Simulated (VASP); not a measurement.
Wanted: the native input for a VASP 6.6.1 run.

| Quantity | Value |
| --- | --- |
| Task | single point |
| Functional | PBE |
| Potentials or basis | VASP PAW PBE potentials, release 64 (Bi_d, Cl) |
| Cutoff | 520 eV |
| k mesh | 1 × 1 × 1 |
| Occupations | gaussian, width 0.01 eV |
| Spin | no spin polarisation |
| Dipole correction | no |
| Further INCAR settings | ALGO = Normal; EDIFF = 1e-07; NBANDS = 26 |

The structure of BiCl3 (Bi(Cl)3) lies in POSCAR:

```
BiCl3
1.0
   12.2600000000      0.0000000000      0.0000000000
    0.0000000000     12.7700000000      0.0000000000
    0.0000000000      0.0000000000     10.1700000000
Bi Cl
1 3
Direct
    0.4557340900      0.4998590400      0.5576175000
    0.6331027700      0.4998574800      0.4424778800
    0.3670505700      0.6473320300      0.4424778800
    0.3670473100      0.3523884100      0.4424778800
```

The input as run:

INCAR

```
SYSTEM = BiCl3
ALGO = Normal
EDIFF = 1E-7
ENCUT = 520
GGA = PE
ISIF = 2
ISMEAR = 0
LASPH = .True.
LCHARG = .False.
LREAL = .False.
LWAVE = .False.
NBANDS = 26
NELM = 60
PREC = Accurate
SIGMA = 0.01
```

KPOINTS

```
k-points
0
Gamma
  1 1 1
  0 0 0
```

Potentials or basis: VASP PAW PBE potentials, release 64 (Bi_d, Cl).

The run is started by

```bash
$ cat potpaw_PBE.64/Bi_d/POTCAR potpaw_PBE.64/Cl/POTCAR > POTCAR
$ mpirun -np 1 vasp_gam > vasp.out
```

Results of the run:

```
Largest force                   : 0.180 eV/Å
Gap between the frontier levels : 4.29 eV
```

Caveat: spin-orbit coupling is left out, which moves the levels of the heavy elements.

Wall time 2.8 min on 1 thread of Intel(R) Xeon(R) Platinum 8259CL CPU @ 2.50GHz (Skylake/Cascade Lake), on a shared host, peak memory 1.2 GiB.
